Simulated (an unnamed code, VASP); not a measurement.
## CdH in VASP and in the unnamed code

```
Cd H
1.0
     1.66744    0.96270    2.39556
    -1.66744    0.96270    2.39556
     0.00000   -1.92539    2.39556
Cd H
1 1
Direct
  0.00000 0.00000 0.00000
  0.50000 0.50000 0.50000
```

Alike in both runs: task relaxation of cell and atoms; functional PBE; k mesh 6 × 6 × 6; occupations gaussian, width 0.1 eV; no spin polarisation.

|  | VASP | unnamed code |
| --- | --- | --- |
| version | VASP 6.6.1 | unnamed code |
| potentials or method | VASP PAW PBE potentials, release 64 (Cd, H) | scalar-relativistic, plane waves, PAW |
| plane-wave cutoff (eV) | 600 | 420 |
| valence electrons in the cell | 13 | 21 |

|  | VASP | unnamed code | unnamed code less VASP |
| --- | --- | --- | --- |
| gap on the k mesh at the Fermi level, each at its own relaxed structure (eV) | none | none | - |
| relaxed volume (Å³/atom) | 13.86 | 13.78 | -0.081 |
| relaxed length of the cell vector where the two differ most in proportion (Å) | 3.149 | 3.145 | -0.0045 |

A gap of «none» marks a metal or a gap that the smearing closes. VASP's potentials hold 13 valence electrons a cell and the unnamed code's 21, so a difference there can come from the potentials and not from the codes.

The k mesh is coarse, so the values compare programs but aren't converged. Noted on VASP's run: the volume moved by over 15 %.

How long it took:

|  | VASP | unnamed code |
| --- | --- | --- |
| wall time | not given | 3.6 s |
| run on | 1 core | 2 threads |
| processor | virtual AMD Turin | Arm Neoverse V2 |
| launch command | `mpirun -np 1 vasp_std > vasp.out` | `dft run input.yaml --threads 2 --pin off --max-ram 5120MiB --backend cpu --events-out ev --progress --plain --runs-dir out` |

Each time is that of a single run on a host shared with other jobs, which can slow it. The unnamed code's time covers its whole relaxation, of 9 steps. The unnamed code was a development build. These times show the scale of the cost.
